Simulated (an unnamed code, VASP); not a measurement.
# In2Sb in VASP and in the unnamed code

INCAR

```
PREC     = Accurate       # precision mode
ENCUT    = 520            # plane-wave cutoff, eV
EDIFF    = 1E-7           # SCF threshold, eV
ISMEAR   = 1              # smearing method
SIGMA    = 0.01           # smearing width, eV
LREAL    = False          # projectors in reciprocal space
LASPH    = True           # aspherical terms in the spheres
NELM     = 80             # most SCF steps
ALGO     = Fast           # electronic algorithm
ISIF     = 2              # what is computed and relaxed
LWAVE    = False          # write WAVECAR
LCHARG   = False          # write CHGCAR
GGA      = PS             # functional
NBANDS   = 40             # bands
```

Contents of KPOINTS:

```
regular mesh
0
Gamma
  12 12 6
```

The input POSCAR:

```
In2Sb
1.0
    5.3799042018      0.0000000000      0.0000000000
   -2.6899521009      4.6591337087      0.0000000000
    0.0000000000      0.0000000000      6.7225520000
In Sb
4 2
Direct
    0.6666666667      0.3333333333      0.2500000000
    0.3333333333      0.6666666667      0.7500000000
    0.0000000000      0.0000000000      0.5000000000
    0.0000000000      0.0000000000      0.0000000000
    0.6666666667      0.3333333333      0.7500000000
    0.3333333333      0.6666666667      0.2500000000
```

Input for the unnamed code:

```yaml
crystal:
  lattice:
    - [5.3799042018, 0.0, 0.0]
    - [-2.6899521009, 4.6591337087, 0.0]
    - [0.0, 0.0, 6.722552]
  atoms:
    - { symbol: In, position: [0.6666666667, 0.3333333333, 0.25] }
    - { symbol: In, position: [0.3333333333, 0.6666666667, 0.75] }
    - { symbol: In, position: [0.0, 0.0, 0.5] }
    - { symbol: In, position: [0.0, 0.0, 0.0] }
    - { symbol: Sb, position: [0.6666666667, 0.3333333333, 0.75] }
    - { symbol: Sb, position: [0.3333333333, 0.6666666667, 0.25] }
basis:
  ecutwfc: 420
kpoints:
  mp_grid: { grid: [12, 12, 6] }
hamiltonian:
  xc: pbesol
scf:
  occupations: { method: cold, width: 0.01 }
output:
  forces: true
  stress: true
  eigenvalues: true
```

Alike in both runs: task single point; functional PBEsol; k mesh 12 × 12 × 6; no spin polarisation.

|  | VASP | unnamed code |
| --- | --- | --- |
| version | VASP 6.6.1 | unnamed code |
| potentials or method | VASP PAW PBE potentials, release 64 (In_d, Sb) | scalar-relativistic, plane waves, PAW |
| plane-wave cutoff (eV) | 520 | 420 |
| occupations | methfessel-paxton of order 1, width 0.01 eV | cold, width 0.01 eV |
| valence electrons in the cell | 62 | 82 |

```tsv
	VASP	unnamed code	unnamed code less VASP
gap on the k mesh at the Fermi level (eV)	none	none	-
pressure (GPa)	-2.6	-2.6	+0.02
traceless stress, the component that is largest in VASP (GPa)	-1.02	-1.01	+0.008
```

VASP's potentials were made for PBE, not for PBEsol. A gap of «none» marks a metal or a gap that the smearing closes. VASP's potentials hold 62 valence electrons a cell and the unnamed code's 82, so a difference there can come from the potentials and not from the codes.

Spin-orbit coupling is off throughout.

Time and hardware:

|  | VASP | unnamed code |
| --- | --- | --- |
| wall time | not given | 14 s |
| run on | 1 core | 1 thread |
| processor | AMD EPYC 9R45 (Zen 5) | virtual AMD Turin (Zen 5) |
| launch command | `mpirun -np 1 vasp_std > vasp.out` | `dft run input.yaml --threads 1 --pin off --max-ram 2560MiB --backend cpu --events-out ev --progress --plain --runs-dir out` |

Each time is that of a single run on a host shared with other jobs, which can slow it. A run may also have computed things that aren't shown. The unnamed code was a development build.
